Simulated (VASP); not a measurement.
# Ag (Im-3m) in VASP: single point with PBEsol

Aim: the single point of Ag with PBEsol.

All numbers are computed with VASP 6.6.1; they aren't measurements. Logs are shortened: lines on timing, memory, paths and dates and some standing lists are left out, and cuts for length are marked.

**1. The cell of the first run**

The structure is cubic, space group Im-3m (No. 229). The conventional cell has a = 3.226 Å, b = 3.226 Å, c = 3.226 Å, α = 90.00°, β = 90.00°, γ = 90.00°. Within 3.7 Å of Ag (site symmetry m-3m) lie 14 Ag at 2.79 to 3.23 Å.

This isn't the form of Ag at room conditions, which is fcc.

**2. Single point, PBEsol**

Contents of INCAR:

```
PREC = Accurate ; ENCUT = 500
EDIFF = 1E-6 ; ISMEAR = 0
SIGMA = 0.1 ; LREAL = F
LASPH = T ; NELM = 120
ALGO = Normal ; ISIF = 2
LWAVE = F ; LCHARG = T
GGA = PS ; LELF = T
LVHAR = T ; NBANDS = 12
GGA_COMPAT = F
```

Contents of KPOINTS:

```
Automatic mesh
0
Gamma
  18 18 18
```

Contents of POSCAR:

```
Ag
1.0
   -1.6128665824      1.6128665824      1.6128665824
    1.6128665824     -1.6128665824      1.6128665824
    1.6128665824      1.6128665824     -1.6128665824
Ag
1
Direct
    0.0000000000      0.0000000000      0.0000000000
```

Potentials or basis: VASP PAW PBE potentials, release 64 (Ag).

On the command line:

```sh
cat potpaw_PBE.64/Ag/POTCAR > POTCAR
mpirun -np 1 vasp_std > vasp.out
```

OUTCAR:

```text
PREC = Accurate
   ENCUT = 500
   EDIFF = 1E-6
   ISMEAR = 0
   LREAL = F
   LASPH = T
   NELM = 120
   ISIF = 2
   GGA = PS

 ion  position               nearest neighbor table
   1  0.000  0.000  0.000-

  LATTYP: Found a body centered cubic cell.
 ALAT       =     3.2257331648

  Lattice vectors:

 A1 = (  -1.6128665824,   1.6128665824,   1.6128665824)
 A2 = (   1.6128665824,  -1.6128665824,   1.6128665824)
 A3 = (   1.6128665824,   1.6128665824,  -1.6128665824)

Analysis of symmetry for initial positions (statically):
=====================================================================
 Subroutine PRICEL returns:
 Original cell was already a primitive cell.

 Routine SETGRP: Setting up the symmetry group for a
 body centered cubic supercell.

 Subroutine GETGRP returns: Found 48 space group operations
 (whereof 48 operations were pure point group operations)
 out of a pool of 48 trial point group operations.

The static configuration has the point symmetry O_h .

Analysis of symmetry for dynamics (positions and initial velocities):
=====================================================================
 Subroutine PRICEL returns:
 Original cell was already a primitive cell.

 Routine SETGRP: Setting up the symmetry group for a
 body centered cubic supercell.

 Subroutine GETGRP returns: Found 48 space group operations
 (whereof 48 operations were pure point group operations)
 out of a pool of 48 trial point group operations.

The dynamic configuration has the point symmetry O_h .

 Subroutine INISYM returns: Found 48 space group operations
 (whereof 48 operations are pure point group operations),
 and found     1 'primitive' translations

----------------------------------------------------------------------------------------

                                     Primitive cell

  volume of cell :      16.7824

  direct lattice vectors                    reciprocal lattice vectors
    -1.612866582  1.612866582  1.612866582     0.000000000  0.310007043  0.310007043
     1.612866582 -1.612866582  1.612866582     0.310007043  0.000000000  0.310007043
     1.612866582  1.612866582 -1.612866582     0.310007043  0.310007043  0.000000000

  length of vectors
     2.793566867  2.793566867  2.793566867     0.438416165  0.438416165  0.438416165

  position of ions in fractional coordinates (direct lattice)
     0.000000000  0.000000000  0.000000000

  ion indices of the primitive-cell ions
   primitive index   ion index
                 1           1

----------------------------------------------------------------------------------------

 KPOINTS: Automatic mesh

Automatic generation of k-mesh.
 Grid dimensions read from file:
 generate k-points for:   18   18   18

 Generating k-lattice:

  Cartesian coordinates                     Fractional coordinates (reciprocal lattice)
     0.000000000  0.017222614  0.017222614     0.055555556  0.000000000  0.000000000
     0.017222614  0.000000000  0.017222614     0.000000000  0.055555556  0.000000000
     0.017222614  0.017222614  0.000000000     0.000000000  0.000000000  0.055555556

  Length of vectors
     0.024356454  0.024356454  0.024356454

  Shift w.r.t. Gamma in fractional coordinates (k-lattice)
     0.000000000  0.000000000  0.000000000

 Subroutine IBZKPT returns following result:
 ===========================================

 Found    195 irreducible k-points:

 Following reciprocal coordinates:
            Coordinates               Weight
  0.000000  0.000000  0.000000      1.000000
  0.055556  0.000000  0.000000     12.000000
  0.111111  0.000000  0.000000     12.000000
  0.166667  0.000000  0.000000     12.000000
  0.222222  0.000000  0.000000     12.000000
  0.277778  0.000000  0.000000     12.000000
[... 16 lines left out ...]
  0.333333  0.111111 -0.000000     48.000000
  0.388889  0.111111 -0.000000     48.000000
 [... further k-points ...]
   k-points           NKPTS =    195   k-points in BZ     NKDIM =    195   number of bands    NBANDS=     12
   number of dos      NEDOS =    301   number of ions     NIONS =      1
   total plane-waves  NPLWV =   8000
   dimension x,y,z NGX =    20 NGY =   20 NGZ =   20
   dimension x,y,z NGXF=    40 NGYF=   40 NGZF=   40
   ions per type =               1
   NGX,Y,Z   is equivalent  to a cutoff of  11.90, 11.90, 11.90 a.u.
   NGXF,Y,Z  is equivalent  to a cutoff of  23.80, 23.80, 23.80 a.u.
 SYSTEM =  unknown system
   PREC   = accura    normal or accurate (medium, high low for compatibility)
   ISTART =      0    job   : 0-new  1-cont  2-samecut
   ICHARG =      2    charge: 1-file 2-atom 10-const
   ISPIN  =      1    spin polarized calculation?
   LNONCOLLINEAR =      F non collinear calculations
   LSORBIT =      F    spin-orbit coupling
   LASPH  =      T    aspherical Exc in radial PAW
   ENCUT  =  500.0 eV  36.75 Ry    6.06 a.u.   5.09  5.09  5.09*2*pi/ulx,y,z
   NELM   =    120;   NELMIN=  2; NELMDL= -5     # of ELM steps
   EDIFF  = 0.1E-05   stopping-criterion for ELM
   LREAL  =      F    real-space projection
   EDIFFG = 0.1E-04   stopping-criterion for IOM
   NSW    =      0    number of steps for IOM
   IBRION =     -1    ionic relax: 0-MD 1-quasi-New 2-CG
   NFREE  =      0    steps in history (QN), initial steepest desc. (CG)
   ISIF   =      2    stress and relaxation
   ISYM   =      2    0-nonsym 1-usesym 2-fastsym
   POTIM  = 0.5000    time-step for ionic-motion
   TEBEG  =    0.0;   TEEND  =   0.0 temperature during run
   PSTRESS=    0.0 pullay stress
   NELECT =      11.0000    total number of electrons
   NUPDOWN=      -1.0000    fix difference up-down
   EMIN   =  10.00;   EMAX   =-10.00  energy-range for DOS
   EFERMI =   0.00;   METHOD = LEGACY
   ISMEAR =     0;   SIGMA  =   0.10  broadening in eV -4-tet -1-fermi 0-gaus
   EFERMI_NEDOS =   21; number of points for ismear=-14 and -15
   IALGO  =     38    algorithm
   IMIX   =      4    mixing-type and parameters
     AMIX     =   0.40;   BMIX     =  1.00
     AMIX_MAG =   1.60;   BMIX_MAG =  1.00
  volume/ion in A,a.u.               =      16.78       113.25
  Fermi-wavevector in a.u.,A,eV,Ry     =   1.422069  2.687320 27.514787  2.022280
  Thomas-Fermi vector in A             =   2.542812
   LORBIT       =      0    0 simple, 1 ext, 2 COOP (PROOUT), +10 PAW based schemes
   GGA     = PS    functional components
   LHFCALC =     F    Hartree Fock is set to
   AEXX    =    0.0000 exact exchange contribution
   IVDW    =     0    specifies the selected vdW correction
   LEPSILON=     F    determine dielectric tensor
   LRPA    =     F    only Hartree local field effects (RPA)
 non-spin polarized calculation
 Gauss-broadening in eV      SIGMA  =   0.10
  energy-cutoff  :      500.00
  volume of cell :       16.78
 maximum number of plane-waves:       440
   NGX = 11   NGY = 11   NGZ = 11

 number of electron      10.9999993 magnetization

 Free energy of the ion-electron system (eV)
  ---------------------------------------------------
  ext. energy  EPLUGINS =         0.00000000
  ---------------------------------------------------
  free energy    TOTEN  =        -3.26716555 eV

  energy without entropy =       -3.26416763  energy(sigma->0) =       -3.26566659

 E-fermi :   8.4511     XC(G=0): -12.5069

 val. band max:        8.4338405573   @ k =  -0.3889   0.4444   0.1111
 cond. band min:       8.4594428853   @ k =   0.2778   0.1667   0.0556
 fundamental gap:      0.0256023280
 Fermi energy:         8.4511107841

 k-point     1 :       0.0000    0.0000    0.0000
  band No.  band energies     occupation
      1       0.5130      2.00000
      2       3.5053      2.00000
      3       3.5053      2.00000
      4       3.5053      2.00000
      5       4.8906      2.00000
      6       4.8906      2.00000
      7      26.4569      0.00000
      8      26.4569      0.00000
      9      26.4569      0.00000
     10      33.0015      0.00000
     11      33.0015      0.00000
     12      33.0327      0.00000

 k-point     2 :       0.0556    0.0000    0.0000
  band No.  band energies     occupation
      1       0.6168      2.00000
      2       3.4788      2.00000
      3       3.5092      2.00000
      4       3.5660      2.00000
      5       4.8610      2.00000
      6       4.8925      2.00000
      7      26.2232      0.00000
      8      26.4337      0.00000
      9      26.5352      0.00000
     10      31.4587      0.00000
     11      31.7075      0.00000
     12      32.3396      0.00000

 k-point     3 :       0.1111    0.0000    0.0000
  band No.  band energies     occupation
      1       0.9173      2.00000
      2       3.4033      2.00000
      3       3.5219      2.00000
      4       3.7438      2.00000
      5       4.7884      2.00000
      6       4.8986      2.00000
      7      25.3817      0.00000
      8      26.2353      0.00000
      9      26.7574      0.00000
     10      30.3511      0.00000
     11      30.4441      0.00000
     12      30.9080      0.00000

 k-point     4 :       0.1667    0.0000    0.0000
  band No.  band energies     occupation
      1       1.3694      2.00000
      2       3.2898      2.00000
      3       3.5642      2.00000
      4       4.0263      2.00000
      5       4.7129      2.00000
      6       4.9099      2.00000
      7      23.7911      0.00000
      8      25.6326      0.00000
      9      27.0877      0.00000
     10      29.2913      0.00000
     11      29.5762      0.00000
     12      30.2558      0.00000

 k-point     5 :       0.2222    0.0000    0.0000
  band No.  band energies     occupation
      1       1.8442      2.00000
      2       3.1538      2.00000
      3       3.7430      2.00000
      4       4.3916      2.00000
      5       4.6743      2.00000
      6       4.9270      2.00000
      7      21.7137      0.00000
      8      24.7242      0.00000
      9      27.4747      0.00000
     10      27.6845      0.00000
     11      29.3171      0.00000
     12      30.8211      0.00000
[... 228 lines left out ...]
      1       2.3387      2.00000
      2       3.0712      2.00000
      3       3.7428      2.00000
      4       4.6139      2.00000
      5       4.9867      2.00000
      6       5.4769      2.00000
      7      19.6604      0.00000
      8      22.2806      0.00000
      9      24.8742      0.00000
     10      28.0246      0.00000
     11      31.4097      0.00000
     12      31.8322      0.00000

 k-point    22 :       0.2778    0.1111   -0.0000
  band No.  band energies     occupation
      1       2.3347      2.00000
      2       2.9422      2.00000
      3       4.2312      2.00000
      4       4.6831      2.00000
      5       5.0725      2.00000
      6       6.3064      2.00000
      7      17.4461      0.00000
      8      21.5430      0.00000
      9      23.9130      0.00000
     10      28.3860      0.00000
     11      31.7635      0.00000
     12      32.1246      0.00000

 k-point    23 :       0.3333    0.1111   -0.0000
  band No.  band energies     occupation
      1       2.2428      2.00000
      2       2.8436      2.00000
      3       4.5612      2.00000
      4       4.7865      2.00000
      5       5.2367      2.00000
      6       7.3764      2.00000
      7      15.3737      0.00000
      8      20.9537      0.00000
      9      23.1688      0.00000
     10      28.6858      0.00000
     11      31.7605      0.00000
     12      32.5518      0.00000

 k-point    24 :       0.3889    0.1111   -0.0000
  band No.  band energies     occupation
      1       2.1618      2.00000
      2       2.7823      2.00000
      3       4.7007      2.00000
      4       4.8247      2.00000
      5       5.4587      2.00000
      6       8.5468      0.17592
      7      13.6110      0.00000
      8      20.5671      0.00000
      9      22.6989      0.00000
     10      28.8879      0.00000
     11      31.8214      0.00000
     12      32.5993      0.00000

 [... further k-points ...]

------------------------ aborting loop because EDIFF is reached ----------------------------------------

  FORCE on cell =-STRESS in cart. coord.  units (eV):
  Direction    XX          YY          ZZ          XY          YZ          ZX
  --------------------------------------------------------------------------------------
  -------------------------------------------------------------------------------------
  Total       -0.0229408     -0.0229408     -0.0229408     -0.0000000      0.0000000      0.0000000
  in kB       -2.1901017     -2.1901017     -2.1901017     -0.0000000      0.0000000      0.0000000
  external PRESSURE =      -2.1901017 kB  Pullay stress =       0.0000000 kB

 VOLUME and BASIS-vectors are now :
 -----------------------------------------------------------------------------
  energy-cutoff  :      500.00
  volume of cell :       16.78
      direct lattice vectors                 reciprocal lattice vectors
    -1.612866582  1.612866582  1.612866582     0.000000000  0.310007043  0.310007043
     1.612866582 -1.612866582  1.612866582     0.310007043  0.000000000  0.310007043
     1.612866582  1.612866582 -1.612866582     0.310007043  0.310007043  0.000000000

 POSITION                                       TOTAL-FORCE (eV/Angst)
 -----------------------------------------------------------------------------------
      0.00000      0.00000      0.00000         0.000000      0.000000      0.000000
 -----------------------------------------------------------------------------------
    total drift:                                0.000000      0.000000      0.000000

  FREE ENERGIE OF THE ION-ELECTRON SYSTEM (eV)
  ---------------------------------------------------
  free  energy   TOTEN  =        -3.2671655520 eV

  energy  without entropy=       -3.2641676304  energy(sigma->0) =       -3.26566659
```

It took 17 s on 1 thread of Intel Xeon 8481C, shared host; peak memory 0.15 GiB.

Results:

```
Free energy            : -3.2672 eV
Pressure               : -0.2 GPa
Band gap on the k mesh : zero (an odd number of electrons rules out a gap without spin polarisation)
```

Caveat: the PAW data sets were made with another functional, which shifts forces and pressure a little.

The gap in the log of VASP goes by the Fermi energy; the results here count the filled bands.